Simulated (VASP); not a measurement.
Wanted: the native input for a VASP 6.6.1 run.

| Property | Result |
| --- | --- |
| Task | single point |
| Functional | LDA |
| Potentials or basis | VASP PAW LDA potentials, release 64 (B, Bi_d) |
| Cutoff | 500 eV |
| k mesh | 6 × 6 × 6 |
| Occupations | gaussian, width 0.05 eV |
| Spin | no spin polarisation |
| Dipole correction | no |
| Further INCAR settings | ALGO = Normal; EDIFF = 1e-06; NBANDS = 16 |

The structure of BiB lies in POSCAR:

```
BiB
1.0
    0.0000000000      2.7704832636      2.7704832636
    2.7704832636      0.0000000000      2.7704832636
    2.7704832636      2.7704832636      0.0000000000
B Bi
1 1
Direct
    0.0000000000      0.0000000000      0.0000000000
    0.2500000000      0.2500000000      0.2500000000
```

One way to write it, as run:

INCAR

```
SYSTEM = BiB
PREC = Accurate ; ENCUT = 500
EDIFF = 1E-6 ; ISMEAR = 0
SIGMA = 0.05 ; LREAL = .False.
LASPH = .True. ; NELM = 120
ALGO = Normal ; ISIF = 2
LWAVE = .False. ; LCHARG = .True.
LELF = .True. ; LVHAR = .True.
NBANDS = 16 ; GGA_COMPAT = .False.
```

KPOINTS

```
regular mesh
0
Gamma
  6 6 6
  0 0 0
```

Potentials or basis: VASP PAW LDA potentials, release 64 (B, Bi_d).

Command:

```console
$ cat potpaw_LDA.64/B/POTCAR potpaw_LDA.64/Bi_d/POTCAR > POTCAR
$ mpirun -np 1 vasp_std > vasp.out
```

Results of the run:

- Pressure: -5.4 GPa
- Band gap on the k mesh: 0.16 eV

Caveat: the cell stands under tension; spin-orbit coupling is left out, which moves the levels of the heavy elements.

Wall time 14 s on 1 thread of Intel Xeon 8481C, with other jobs on the host, peak memory 0.15 GiB.
